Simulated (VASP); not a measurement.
Set up this calculation in VASP 6.6.1, as the native input.

```
Task                   : single point
Functional             : PBE
Potentials or basis    : VASP PAW PBE potentials, release 64 (Tm_3, Zr_sv, O), 4f in core
Cutoff                 : 600 eV
k mesh                 : 3 × 3 × 4
Occupations            : gaussian, width 0.1 eV
Spin                   : collinear spin
Starting moments       : [0.0, 0.0, 0.0, 1.0, 0.0] μB
Dipole correction      : no
Further INCAR settings : ALGO = Normal; EDIFF = 1e-06; NBANDS = 34
```

The structure of Tm3ZrO lies in POSCAR:

```
Tm3ZrO
1.0
    6.7209695025      0.0000000000      0.0000000000
   -3.3604847513      5.8205303272      0.0000000000
    0.0000000000      0.0000000000      3.9347038274
Tm Zr O
3 1 1
Direct
    0.5000000000      0.0000000000      0.5000000000
    0.0000000000      0.5000000000      0.5000000000
    0.5000000000      0.5000000000      0.5000000000
    0.0000000000      0.0000000000      0.5000000000
    0.0000000000      0.0000000000      0.0000000000
```

The cell was generated, and may not be a known phase.

One way to write it, as run:

INCAR

```
PREC = Accurate
ENCUT = 600
EDIFF = 1E-6
ISMEAR = 0
SIGMA = 0.1
LREAL = False
LASPH = True
NELM = 200
ALGO = Normal
ISIF = 2
LWAVE = False
LCHARG = False
ISPIN = 2
MAGMOM = 0 0 0 1 0
LORBIT = 11
LMAXMIX = 6
GGA = PE
NBANDS = 34
GGA_COMPAT = False
```

KPOINTS

```
Automatic mesh
0
Gamma
  3 3 4
```

Potentials or basis: VASP PAW PBE potentials, release 64 (Tm_3, Zr_sv, O), 4f in core.

Run with:

```bash
$ cat potpaw_PBE.64/Tm_3/POTCAR potpaw_PBE.64/Zr_sv/POTCAR potpaw_PBE.64/O/POTCAR > POTCAR
$ mpirun -np 1 vasp_std > vasp.out
```

Results of the run:

```json
{
 "Pressure": "-0.1 GPa",
 "Net moment": "0.00 μB per cell",
 "Valence electrons inside the program's atomic spheres": "Tm 7.93; Zr 9.88; O 5.03"
}
```

Caveat: the k points lie up to 0.40 Å⁻¹ apart; the magnetic or orbital state may not be the lowest; the moments typed at the start vanished in this run.

Wall time 3 min on 1 thread of Intel(R) Xeon(R) Platinum 8175M CPU @ 2.50GHz (Skylake/Cascade Lake) (shared host), peak memory 0.42 GiB.
